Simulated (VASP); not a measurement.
## Li: single point with r2SCAN

The system is Li.

```
Li
1.0
     0.00000    4.18525    4.18525
     4.18525    0.00000    4.18525
     4.18525    4.18525    0.00000
Li
1
Cartesian
  0.0000 0.0000 0.0000
```

- Program: VASP 6.6.1
- Task: single point
- Functional: r2SCAN
- Potentials or basis: VASP PAW PBE potentials, release 64 (Li_sv)
- Cutoff: 720 eV
- k mesh: 6 × 6 × 6
- Occupations: gaussian, width 0.1 eV
- Spin: no spin polarisation
- Dipole correction: no
- Further INCAR settings: ALGO = Normal; EDIFF = 1e-06; NBANDS = 8

```json
{"Pressure": "-0.9 GPa", "Band gap on the k mesh": "zero (an odd number of electrons rules out a gap without spin polarisation)"}
```

Levels at points of the mesh, in eV from the Fermi level:
| k point | band 1 | band 2 | band 3 | band 4 | band 5 | band 6 |
| --- | --- | --- | --- | --- | --- | --- |
| (0.00, 0.00, 0.00) | -51.30 | -1.30 | 4.04 | 4.04 | 4.04 | 6.29 |
| (0.50, 0.00, 0.00) | -51.30 | 0.19 | 0.63 | 3.66 | 3.66 | 5.35 |
| (0.50, 0.50, 0.00) | -51.30 | 0.84 | 0.95 | 2.76 | 2.76 | 4.00 |

Wall time 9.7 min on 1 thread of Intel(R) Xeon(R) Platinum 8375C CPU @ 2.90GHz (Ice Lake), on a shared host, peak memory 0.4 GiB.

Caveat: the PAW data sets were made with another functional, which shifts forces and pressure a little.
